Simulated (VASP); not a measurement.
A run of VASP 6.6.1 is set up as follows.

The input INCAR:

```
ALGO = Normal
EDIFF = 1E-6
ENCUT = 520
GGA = PE
ISIF = 2
ISMEAR = -1
LASPH = T
LCHARG = F
LREAL = F
LWAVE = F
NBANDS = 26
NELM = 100
PREC = Accurate
SIGMA = 0.02
```

Contents of KPOINTS:

```
k-points
0
Gamma
  12 12 6
```

POSCAR

```
ZnO
1.0
    3.3162243829      0.0000000000      0.0000000000
   -1.6581121915      2.8018873759      0.0000000000
    0.0000000000      0.0000000000      5.2109518227
Zn O
2 2
Direct
    0.3320297847      0.6640595694     -0.0038562075
    0.6679702153      0.3359404306      0.4961437925
    0.3306176637      0.6612353273      0.3788562075
    0.6693823363      0.3387646727      0.8788562075
```

Potentials or basis: VASP PAW PBE potentials, release 64 (Zn, O).

The run is started by

```sh
$ cat potpaw_PBE.64/Zn/POTCAR potpaw_PBE.64/O/POTCAR > POTCAR
$ mpirun -np 1 vasp_std > vasp.out
```

Q: Estimate the largest force.

A: 0.014 eV/Å.

Q: What does it give for the band gap on the k mesh?

A: 0.74 eV.

Stress tensor (GPa, compression positive):
```
1.87 0.00 0.00
0.00 3.83 0.00
0.00 0.00 4.37
```

Caveat: the cell differs from its parent crystal (uniaxial x strain +2.5%); the cell stands under pressure.

Run time: the PBE single point behind this (4 atoms in its input) needed 5.7 min on one MPI rank of Intel Xeon 8259CL. The host was shared, so the time is rough.
